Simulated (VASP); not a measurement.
The system is Ni.

```
Ni
1.0
     0.00000    1.76194    1.76194
     1.76194    0.00000    1.76194
     1.76194    1.76194    0.00000
Ni
1
Direct
  0.00000 0.00000 0.00000
```

| Quantity | Value |
| --- | --- |
| Program | VASP 6.6.1 |
| Task | relaxation of cell and atoms |
| Functional | LDA |
| Potentials or basis | VASP PAW LDA potentials, release 64 (Ni) |
| Cutoff | 600 eV |
| k mesh | 8 × 8 × 8 |
| Occupations | gaussian, width 0.05 eV |
| Spin | collinear spin, ferromagnetic start |
| Starting moments | [1.5] μB |

At the start: pressure -17.6 GPa; volume 10.94 Å³/atom.

Q: Where does the relaxation end?

A: Over 4 steps the energy falls by 53.4 meV/atom and the volume is 10.04 Å³/atom (-8.2 %); space group Fm-3m (No. 225, to 0.1 Å) before and after; moment 0.70 μB per cell.

The path:
| step | energy change (eV) | largest force (eV/Å) | pressure (GPa) | volume (Å³) |
| --- | --- | --- | --- | --- |
| 1 | 0.0000 | 0.0000 | -17.55 | 10.94 |
| 2 | 0.0224 | 0.0000 | 29.78 | 9.15 |
| 3 | -0.0533 | 0.0000 | -0.35 | 10.06 |
| 4 | -0.0534 | 0.0000 | 0.06 | 10.04 |

Final structure:
```cif
data_structure
_symmetry_space_group_name_H-M 'P 1'
_symmetry_Int_Tables_number 1
_cell_length_a 2.4217
_cell_length_b 2.4217
_cell_length_c 2.4217
_cell_angle_alpha 60.000
_cell_angle_beta 60.000
_cell_angle_gamma 60.000
_cell_volume 10.04
loop_
_atom_site_label
_atom_site_type_symbol
_atom_site_fract_x
_atom_site_fract_y
_atom_site_fract_z
_atom_site_occupancy
Ni1 Ni 0.00000 0.00000 0.00000 1
```

Caveat: the k points lie up to 0.40 Å⁻¹ apart in the final cell.

Timing: the LDA cell relaxation behind this took 20 s on one MPI rank of Intel Xeon 8481C. The command was `mpirun -np 1 vasp_std > vasp.out`. The host was shared with other jobs, which can slow a run.
